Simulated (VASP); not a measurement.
The system is WS2.

```
W S
1.0
     3.16995    0.00000    0.00000
    -1.58497    2.74525    0.00000
     0.00000    0.00000   12.49107
W S
2 4
Direct
  0.33333 0.66667 0.25000
  0.66667 0.33333 0.75000
  0.66667 0.33333 0.37511
  0.66667 0.33333 0.12489
  0.33333 0.66667 0.87511
  0.33333 0.66667 0.62489
```

Base run:

| Quantity | Value |
| --- | --- |
| Program | VASP 6.6.1 |
| Functional | r2SCAN |
| Potentials or basis | VASP PAW PBE potentials, release 64 (W_sv, S) |
| Cutoff | 520 eV |
| k mesh | 12 × 12 × 2 |
| Occupations | gaussian, width 0.01 eV |
| Spin | no spin polarisation |

Its results: band gap on the k mesh 1.17 eV (least direct gap 1.90 eV); pressure 1.4 GPa; largest force 0.030 eV/Å.

The run is repeated on the same cell with these changes: functional from r2SCAN to PBE. What comes out?

Band gap on the k mesh 1.06 eV (least direct gap 1.78 eV); pressure 3.2 GPa; largest force 0.198 eV/Å.

Caveats: spin-orbit coupling is left out, which moves the levels of the heavy elements; the PAW data sets were made with another functional, which shifts forces and pressure a little (at least some runs); the cell stands under pressure (at least some runs); this functional lacks dispersion, which binds layers or chains, so the pressure and a relaxed spacing across them are unreliable (at least some runs).

A k mesh can miss the band edges.

Wall-clock times with 6 atoms in the input: PBE single point, 76 s; r2SCAN single point, 3.9 min. They ran on one MPI rank of Intel Xeon Platinum 8488C (Sapphire Rapids). Launch command: `mpirun -np 1 vasp_std > vasp.out`. This isn't a like-for-like benchmark. The hosts were shared with other jobs, which can slow a run.
